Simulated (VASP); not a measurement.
Wanted: the native input for a VASP 6.6.1 run.

- Task: single point
- Functional: LDA
- Potentials or basis: VASP PAW LDA potentials, release 64 (C)
- Cutoff: 600 eV
- k mesh: 10 × 10 × 1
- Occupations: methfessel-paxton, width 0.1 eV
- Spin: no spin polarisation
- Dipole correction: no
- Further INCAR settings: ALGO = Normal; EDIFF = 1e-06; NBANDS = 16

The structure of C lies in POSCAR:

```
C
1.0
    2.4282721148      0.0000000000      0.0000000000
   -1.2141360574      2.1029453387      0.0000000000
    0.0000000000      0.0000000000      6.0216883475
C
4
Direct
    0.0000000000      0.0000000000      0.7499724189
    0.0000000000      0.0000000000      0.2500275811
    0.3333333333      0.6666666667      0.2500263559
    0.6666666667      0.3333333333      0.7499736441
```

These files were run (other wordings do the same):

INCAR

```
SYSTEM = C
PREC = Accurate ; ENCUT = 600
EDIFF = 1E-6 ; ISMEAR = 1
SIGMA = 0.1 ; LREAL = .FALSE.
LASPH = .TRUE. ; NELM = 120
ALGO = Normal ; ISIF = 2
LWAVE = .FALSE. ; LCHARG = .FALSE.
NBANDS = 16 ; GGA_COMPAT = .FALSE.
```

KPOINTS

```
Automatic mesh
0
G
  10 10 1
  0 0 0
```

Potentials or basis: VASP PAW LDA potentials, release 64 (C).

Command:

```sh
$ cat potpaw_LDA.64/C/POTCAR > POTCAR
$ mpirun -np 1 vasp_std > vasp.out
```

Results of the run:

| Item | Value |
| --- | --- |
| Pressure | 10.3 GPa |

Caveat: the k points lie up to 1.04 Å⁻¹ apart, too coarse for converged energies, forces and pressures.

It used 6.2 s of CPU time on 1 thread of Intel(R) Xeon(R) Processor (Emerald Rapids), with other jobs on the host.
